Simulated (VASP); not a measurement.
# Cu (Cmcm) in VASP: notebook

Runs on Cu. Level: PBEsol. Tasks: single point.

All numbers are computed with VASP 6.6.1; they aren't measurements. Logs are shortened: lines on timing, memory, paths and dates and some standing lists are left out, and cuts for length are marked.

## 1. The cell of the first run

It takes space group Cmcm (No. 63, orthorhombic). Conventional cell: a = 2.661 Å, b = 8.007 Å, c = 2.495 Å, α = 90.00°, β = 90.00°, γ = 90.00°. Cu (site symmetry m2m) has 10 Cu at 2.48 to 2.66 Å within 3.3 Å.

## 2. Single point, PBEsol (13.29 Å³/atom)

Contents of INCAR:

```
ALGO     = Fast           # electronic algorithm
EDIFF    = 1E-6           # SCF threshold, eV
ENCUT    = 520            # plane-wave cutoff, eV
GGA      = PS             # functional
ISIF     = 2              # what is computed and relaxed
ISMEAR   = 0              # smearing method
LASPH    = T              # aspherical terms in the spheres
LCHARG   = F              # write CHGCAR
LREAL    = F              # projectors in reciprocal space
LWAVE    = F              # write WAVECAR
NBANDS   = 18             # bands
NELM     = 80             # most SCF steps
PREC     = Accurate       # precision mode
SIGMA    = 0.15           # smearing width, eV
```

Contents of KPOINTS:

```
k-points
0
Gamma
  22 22 20
```

Contents of POSCAR:

```
Cu
1.0
    1.3307388899     -4.0034412184      0.0000000000
    1.3307388899      4.0034412184      0.0000000000
    0.0000000000      0.0000000000      2.4949625281
Cu
2
Direct
    0.1338543804      0.8661456196      0.2500000000
    0.8661456196      0.1338543804      0.7500000000
```

Potentials or basis: VASP PAW PBE potentials, release 64 (Cu).

Launch:

```sh
> cat potpaw_PBE.64/Cu/POTCAR > POTCAR
> mpirun -np 1 vasp_std > vasp.out
```

OUTCAR:

```text
EDIFF = 1E-6
   ENCUT = 520
   GGA = PS
   ISIF = 2
   ISMEAR = 0
   LASPH = T
   LREAL = F
   NELM = 80
   PREC = Accurate

 ion  position               nearest neighbor table
   1  0.134  0.866  0.250-   2 2.48   2 2.48   2 2.61   2 2.61   2 2.61   2 2.61
   2  0.866  0.134  0.750-   1 2.48   1 2.48   1 2.61   1 2.61   1 2.61   1 2.61

  LATTYP: Found a base centered orthorhombic cell.
 ALAT       =     2.6614777798
 B/A-ratio  =     3.0084348243
 C/A-ratio  =     0.9374350397

  Lattice vectors:

 A1 = (   1.3307388899,  -4.0034412184,   0.0000000000)
 A2 = (   1.3307388899,   4.0034412184,   0.0000000000)
 A3 = (   0.0000000000,   0.0000000000,   2.4949625281)

Analysis of symmetry for initial positions (statically):
=====================================================================
 Subroutine PRICEL returns:
 Original cell was already a primitive cell.

 Routine SETGRP: Setting up the symmetry group for a
 base centered orthorhombic supercell.

 Subroutine GETGRP returns: Found  8 space group operations
 (whereof  4 operations were pure point group operations)
 out of a pool of  8 trial point group operations.

The static configuration has the point symmetry C_2h.
 The point group associated with its full space group is D_2h.

Analysis of symmetry for dynamics (positions and initial velocities):
=====================================================================
 Subroutine PRICEL returns:
 Original cell was already a primitive cell.

 Routine SETGRP: Setting up the symmetry group for a
 base centered orthorhombic supercell.

 Subroutine GETGRP returns: Found  8 space group operations
 (whereof  4 operations were pure point group operations)
 out of a pool of  8 trial point group operations.

The dynamic configuration has the point symmetry C_2h.
 The point group associated with its full space group is D_2h.

 Subroutine INISYM returns: Found  8 space group operations
 (whereof  4 operations are pure point group operations),
 and found     1 'primitive' translations

----------------------------------------------------------------------------------------

                                     Primitive cell

  volume of cell :      26.5840

  direct lattice vectors                    reciprocal lattice vectors
     1.330738890 -4.003441218  0.000000000     0.375731110 -0.124892554  0.000000000
     1.330738890  4.003441218  0.000000000     0.375731110  0.124892554  0.000000000
     0.000000000  0.000000000  2.494962528     0.000000000  0.000000000  0.400807623

  length of vectors
     4.218815898  4.218815898  2.494962528     0.395944462  0.395944462  0.400807623

  position of ions in fractional coordinates (direct lattice)
     0.133854380  0.866145620  0.250000000
     0.866145620  0.133854380  0.750000000

  ion indices of the primitive-cell ions
   primitive index   ion index
                 1           1
                 2           2

----------------------------------------------------------------------------------------

 KPOINTS: k-points

Automatic generation of k-mesh.
 Grid dimensions read from file:
 generate k-points for:   22   22   20

 Generating k-lattice:

  Cartesian coordinates                     Fractional coordinates (reciprocal lattice)
     0.017078687 -0.005676934  0.000000000     0.045454545  0.000000000  0.000000000
     0.017078687  0.005676934  0.000000000     0.000000000  0.045454545  0.000000000
     0.000000000  0.000000000  0.020040381     0.000000000  0.000000000  0.050000000

  Length of vectors
     0.017997476  0.017997476  0.020040381

  Shift w.r.t. Gamma in fractional coordinates (k-lattice)
     0.000000000  0.000000000  0.000000000

 Subroutine IBZKPT returns following result:
 ===========================================

 Found   1463 irreducible k-points:

 Following reciprocal coordinates:
            Coordinates               Weight
  0.000000  0.000000  0.000000      1.000000
  0.045455  0.000000  0.000000      4.000000
  0.090909  0.000000  0.000000      4.000000
  0.136364  0.000000  0.000000      4.000000
  0.181818  0.000000  0.000000      4.000000
  0.227273  0.000000  0.000000      4.000000
[... 16 lines left out ...]
  0.500000  0.045455  0.000000      4.000000
 -0.454545  0.045455  0.000000      4.000000
 [... further k-points ...]
   k-points           NKPTS =   1463   k-points in BZ     NKDIM =   1463   number of bands    NBANDS=     18
   number of dos      NEDOS =    301   number of ions     NIONS =      2
   total plane-waves  NPLWV =  20480
   dimension x,y,z NGX =    32 NGY =   32 NGZ =   20
   dimension x,y,z NGXF=    64 NGYF=   64 NGZF=   40
   ions per type =               2
   NGX,Y,Z   is equivalent  to a cutoff of  12.61, 12.61, 13.33 a.u.
   NGXF,Y,Z  is equivalent  to a cutoff of  25.22, 25.22, 26.65 a.u.
 SYSTEM =  unknown system
   PREC   = accura    normal or accurate (medium, high low for compatibility)
   ISTART =      0    job   : 0-new  1-cont  2-samecut
   ICHARG =      2    charge: 1-file 2-atom 10-const
   ISPIN  =      1    spin polarized calculation?
   LNONCOLLINEAR =      F non collinear calculations
   LSORBIT =      F    spin-orbit coupling
   LASPH  =      T    aspherical Exc in radial PAW
   ENCUT  =  520.0 eV  38.22 Ry    6.18 a.u.   7.84  7.84  4.64*2*pi/ulx,y,z
   NELM   =     80;   NELMIN=  2; NELMDL= -5     # of ELM steps
   EDIFF  = 0.1E-05   stopping-criterion for ELM
   LREAL  =      F    real-space projection
   EDIFFG = 0.1E-04   stopping-criterion for IOM
   NSW    =      0    number of steps for IOM
   IBRION =     -1    ionic relax: 0-MD 1-quasi-New 2-CG
   NFREE  =      0    steps in history (QN), initial steepest desc. (CG)
   ISIF   =      2    stress and relaxation
   ISYM   =      2    0-nonsym 1-usesym 2-fastsym
   POTIM  = 0.5000    time-step for ionic-motion
   TEBEG  =    0.0;   TEEND  =   0.0 temperature during run
   PSTRESS=    0.0 pullay stress
   NELECT =      22.0000    total number of electrons
   NUPDOWN=      -1.0000    fix difference up-down
   EMIN   =  10.00;   EMAX   =-10.00  energy-range for DOS
   EFERMI =   0.00;   METHOD = LEGACY
   ISMEAR =     0;   SIGMA  =   0.15  broadening in eV -4-tet -1-fermi 0-gaus
   EFERMI_NEDOS =   21; number of points for ismear=-14 and -15
   IALGO  =     68    algorithm
   IMIX   =      4    mixing-type and parameters
     AMIX     =   0.40;   BMIX     =  1.00
     AMIX_MAG =   1.60;   BMIX_MAG =  1.00
  volume/ion in A,a.u.               =      13.29        89.70
  Fermi-wavevector in a.u.,A,eV,Ry     =   1.537006  2.904521 32.142240  2.362388
  Thomas-Fermi vector in A             =   2.643575
   LORBIT       =      0    0 simple, 1 ext, 2 COOP (PROOUT), +10 PAW based schemes
   GGA     = PS    functional components
   LHFCALC =     F    Hartree Fock is set to
   AEXX    =    0.0000 exact exchange contribution
   IVDW    =     0    specifies the selected vdW correction
   LEPSILON=     F    determine dielectric tensor
   LRPA    =     F    only Hartree local field effects (RPA)
 non-spin polarized calculation
 RMM-DIIS sequential band-by-band and
 Gauss-broadening in eV      SIGMA  =   0.15
  energy-cutoff  :      520.00
  volume of cell :       26.58
 maximum number of plane-waves:       737
   NGX = 15   NGY = 15   NGZ =  9

 number of electron      22.0000016 magnetization

 Free energy of the ion-electron system (eV)
  ---------------------------------------------------
  ext. energy  EPLUGINS =         0.00000000
  ---------------------------------------------------
  free energy    TOTEN  =        -8.14324409 eV

  energy without entropy =       -8.13641645  energy(sigma->0) =       -8.13983027

 E-fermi :   6.0356     XC(G=0): -12.1876

 val. band max:        6.0344886866   @ k =  -0.2273   0.1364   0.1000
 cond. band min:       6.0360819431   @ k =   0.3636   0.1818   0.1500
 fundamental gap:      0.0015932565
 Fermi energy:         6.0356162617

 k-point     1 :       0.0000    0.0000    0.0000
  band No.  band energies     occupation
      1      -2.5200      2.00000
      2       1.5516      2.00000
      3       2.3986      2.00000
      4       2.7779      2.00000
      5       3.3201      2.00000
      6       3.4788      2.00000
[... 10 lines left out ...]
     17      24.0040      0.00000
     18      24.3549      0.00000

 k-point     2 :       0.0455    0.0000    0.0000
  band No.  band energies     occupation
      1      -2.4702      2.00000
      2       1.5656      2.00000
      3       2.4128      2.00000
      4       2.7903      2.00000
      5       3.3247      2.00000
      6       3.4775      2.00000
[... 10 lines left out ...]
     17      24.6389      0.00000
     18      25.3436      0.00000

 k-point     3 :       0.0909    0.0000    0.0000
  band No.  band energies     occupation
      1      -2.3215      2.00000
      2       1.6059      2.00000
      3       2.4533      2.00000
      4       2.8269      2.00000
      5       3.3381      2.00000
      6       3.4734      2.00000
[... 10 lines left out ...]
     17      25.5423      0.00000
     18      26.9947      0.00000

 k-point     4 :       0.1364    0.0000    0.0000
  band No.  band energies     occupation
      1      -2.0768      2.00000
      2       1.6670      2.00000
      3       2.5133      2.00000
      4       2.8822      2.00000
      5       3.3592      2.00000
      6       3.4415      2.00000
[... 375 lines left out ...]
      4       3.1112      2.00000
      5       3.2186      2.00000
      6       3.5217      2.00000
[... 10 lines left out ...]
     17      27.1511      0.00000
     18      28.0571      0.00000

 k-point    23 :       0.5000    0.0455    0.0000
  band No.  band energies     occupation
      1       1.0751      2.00000
      2       1.7927      2.00000
      3       2.5680      2.00000
      4       3.1116      2.00000
      5       3.2150      2.00000
      6       3.5302      2.00000
[... 10 lines left out ...]
     17      26.8941      0.00000
     18      28.0092      0.00000

 k-point    24 :      -0.4545    0.0455    0.0000
  band No.  band energies     occupation
      1       0.7889      2.00000
      2       1.8192      2.00000
      3       2.5748      2.00000
      4       3.0533      2.00000
      5       3.1607      2.00000
      6       3.5296      2.00000
[... 10 lines left out ...]
     17      26.0934      0.00000
     18      27.7760      0.00000

 [... further k-points ...]
[... 5 lines left out ...]
  --------------------------------------------------------------------------------------
  -------------------------------------------------------------------------------------
  Total       -2.8988025     -1.3216243     -0.9910610      0.0000000      0.0000000      0.0000000
  in kB     -174.7064295    -79.6522918    -59.7297402      0.0000000      0.0000000      0.0000000
  external PRESSURE =    -104.6961538 kB  Pullay stress =       0.0000000 kB

 VOLUME and BASIS-vectors are now :
 -----------------------------------------------------------------------------
  energy-cutoff  :      520.00
  volume of cell :       26.58
      direct lattice vectors                 reciprocal lattice vectors
     1.330738890 -4.003441218  0.000000000     0.375731110 -0.124892554  0.000000000
     1.330738890  4.003441218  0.000000000     0.375731110  0.124892554  0.000000000
     0.000000000  0.000000000  2.494962528     0.000000000  0.000000000  0.400807623

 POSITION                                       TOTAL-FORCE (eV/Angst)
 -----------------------------------------------------------------------------------
      1.33074      2.93168      0.62374         0.000000     -0.302805     -0.000000
      1.33074     -2.93168      1.87122         0.000000      0.302805      0.000000
 -----------------------------------------------------------------------------------
    total drift:                                0.000000     -0.000000      0.000000

  FREE ENERGIE OF THE ION-ELECTRON SYSTEM (eV)
  ---------------------------------------------------
  free  energy   TOTEN  =        -8.1432440905 eV

  energy  without entropy=       -8.1364164502  energy(sigma->0) =       -8.13983027
```

Wall time 8.8 min (1 thread of Intel Xeon Platinum 8488C (Sapphire Rapids), shared host); peak memory 0.64 GiB.

What came out:

```
Free energy            : -8.1432 eV
Pressure               : -10.5 GPa
Largest force          : 0.303 eV/Å
Band gap on the k mesh : zero (bands 11 and 12 overlap by 5.11 eV)
```

Forces in eV/Å, atoms in the order of the input:
```
Cu   0.000 -0.303  0.000
Cu   0.000  0.303  0.000
```

Stress tensor (GPa, compression positive):
```
-17.47   0.00   0.00
  0.00  -7.97   0.00
  0.00   0.00  -5.97
```

Caveat: the stress differs along the axes, from -17 to -6 GPa; the PAW data sets were made with another functional, which shifts forces and pressure a little.

## 3. Single point, PBEsol (13.29 Å³/atom)

Contents of INCAR:

```
SYSTEM = Cu
PREC     = Accurate       ! precision mode
ENCUT    = 520            ! plane-wave cutoff, eV
EDIFF    = 1E-7           ! SCF threshold, eV
ISMEAR   = 0              ! smearing method
SIGMA    = 0.15           ! smearing width, eV
LREAL    = .False.        ! projectors in reciprocal space
LASPH    = .True.         ! aspherical terms in the spheres
NELM     = 100            ! most SCF steps
ALGO     = Fast           ! electronic algorithm
ISIF     = 2              ! what is computed and relaxed
LWAVE    = .False.        ! write WAVECAR
LCHARG   = .False.        ! write CHGCAR
GGA      = PS             ! functional
NBANDS   = 18             ! bands
```

Contents of KPOINTS:

```
Automatic mesh
0
Gamma
  22 22 20
  0 0 0
```

Contents of POSCAR:

```
Cu
1.0
    1.2281896476     -4.1672270603      0.0000000000
    1.2281896476      4.1672270603      0.0000000000
    0.0000000000      0.0000000000      2.5970345995
Cu
2
Direct
    0.1338543804      0.8661456196      0.2500000000
    0.8661456196      0.1338543804      0.7500000000
```

Potentials or basis: VASP PAW PBE potentials, release 64 (Cu).

Launch:

```sh
> cat potpaw_PBE.64/Cu/POTCAR > POTCAR
> mpirun -np 1 vasp_std > vasp.out
```

Run time: 11 min. Hardware: 1 thread of Intel Xeon Platinum 8488C (Sapphire Rapids), shared host; peak memory 0.63 GiB.

The run converged. Its results:

```
Free energy            : -8.1685 eV
Pressure               : -12.2 GPa
Largest force          : 0.059 eV/Å
Band gap on the k mesh : zero (bands 11 and 12 overlap by 5.48 eV)
```

Forces on the atoms (eV/Å):
```
Cu   0.000 -0.059  0.000
Cu   0.000  0.059  0.000
```

Stress tensor (GPa, compression positive):
```
 -6.77   0.00   0.00
  0.00 -14.88   0.00
  0.00   0.00 -15.08
```

Levels at points of the mesh, in eV from the Fermi level:
| k point | band 7 | band 8 | band 9 | band 10 | band 11 | band 12 | band 13 | band 14 | band 15 | band 16 |
| --- | --- | --- | --- | --- | --- | --- | --- | --- | --- | --- |
| (0.00, 0.00, 0.00) | -1.99 | -1.75 | -1.62 | -1.51 | -1.35 | -0.02 | 4.01 | 13.24 | 18.07 | 18.43 |
| (0.50, 0.00, 0.00) | -2.36 | -2.22 | -1.95 | -1.54 | -0.23 | 1.41 | 2.68 | 6.49 | 12.05 | 14.65 |
| (0.50, 0.50, 0.00) | -2.29 | -2.12 | -2.04 | -1.69 | -1.44 | -1.39 | 12.27 | 13.85 | 15.79 | 15.96 |
| (0.00, 0.00, 0.50) | -2.28 | -2.28 | -1.53 | -1.53 | -0.15 | -0.15 | 7.30 | 7.30 | 8.33 | 8.33 |
| (0.50, 0.00, 0.50) | -1.65 | -1.65 | -1.14 | -1.14 | 3.71 | 3.71 | 7.05 | 7.05 | 9.10 | 9.10 |
| (0.50, 0.50, 0.50) | -1.73 | -1.73 | -1.45 | -1.45 | -0.81 | -0.81 | 2.99 | 2.99 | 16.19 | 16.19 |

Caveat: the stress differs along the axes, from -15 to -7 GPa; the PAW data sets were made with another functional, which shifts forces and pressure a little.
